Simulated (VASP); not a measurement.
Wanted: the native input for a VASP 6.6.1 run.

| Item | Value |
| --- | --- |
| Task | single point |
| Functional | r2SCAN |
| Dispersion | rVV10 |
| Potentials or basis | VASP PAW PBE potentials, release 64 (Al) |
| Cutoff | 440 eV |
| k mesh | 15 × 15 × 1 |
| Occupations | methfessel-paxton, width 0.1 eV |
| Spin | no spin polarisation |
| Dipole correction | yes |
| Further INCAR settings | ALGO = Normal; EDIFF = 1e-06; NBANDS = 14 |

Al, a slab with vacuum:

```
CELL_PARAMETERS angstrom
1.45288 2.51646 0.00000
-2.90576 0.00000 0.00000
0.00000 0.00000 29.44727
ATOMIC_POSITIONS crystal
Al 0.33333 0.66667 0.56539
Al 0.00000 0.00000 0.64357
Al 0.66667 0.33333 0.72062
Al 0.33333 0.66667 0.79863
```

These files were run (other wordings do the same):

POSCAR

```
Al
1.0
    1.4528808022      2.5164633669      0.0000000000
   -2.9057616045      0.0000000000      0.0000000000
    0.0000000000      0.0000000000     29.4472668913
Al
4
Direct
    0.3333333333      0.6666666667      0.5653929362
    0.0000000000      0.0000000000      0.6435684646
    0.6666666667      0.3333333333      0.7206227217
    0.3333333333      0.6666666667      0.7986271870
```

INCAR.step1

```
SYSTEM = Al
ALGO = Normal ; DIPOL = 0.5 0.5 0.682
EDIFF = 1E-5 ; ENCUT = 440
GGA = PE ; GGA_COMPAT = .FALSE.
IDIPOL = 3 ; ISMEAR = 1
LASPH = .TRUE. ; LCHARG = .FALSE.
LDIPOL = .TRUE. ; LREAL = .FALSE.
LWAVE = .TRUE. ; NBANDS = 14
NELM = 120 ; NELMDL = -8
PREC = Accurate ; SIGMA = 0.1
```

INCAR.step2

```
SYSTEM = Al
ALGO = Normal ; BPARAM = 11.95
CPARAM = 0.0093 ; DIPOL = 0.5 0.5 0.682
EDIFF = 1E-6 ; ENCUT = 440
GGA_COMPAT = .FALSE. ; IDIPOL = 3
ISIF = 2 ; ISMEAR = 1
ISTART = 1 ; IVDW_NL = 2
LASPH = .TRUE. ; LCHARG = .FALSE.
LDIPOL = .TRUE. ; LMIXTAU = .TRUE.
LREAL = .FALSE. ; LUSE_VDW = .TRUE.
LWAVE = .FALSE. ; METAGGA = R2SCAN
NBANDS = 14 ; NELM = 120
PREC = Accurate ; SIGMA = 0.1
```

KPOINTS

```
k-points
0
G
  15 15 1
  0 0 0
```

Potentials or basis: VASP PAW PBE potentials, release 64 (Al).

Command:

```sh
$ cat potpaw_PBE.64/Al/POTCAR > POTCAR
$ cp INCAR.step1 INCAR
$ mpirun -np 1 vasp_std > vasp.out
$ cp INCAR.step2 INCAR
$ mpirun -np 1 vasp_std > vasp.out
```

Results of the run:

The largest force is 0.136 eV/Å. The band gap on the k mesh is zero (bands 6 and 7 overlap by 2.03 eV).

Caveat: the PAW data sets were made with another functional, which shifts forces and pressure a little.

It took 12 min on 1 thread of Intel Xeon 8481C, with other jobs on the host, peak memory 0.62 GiB.
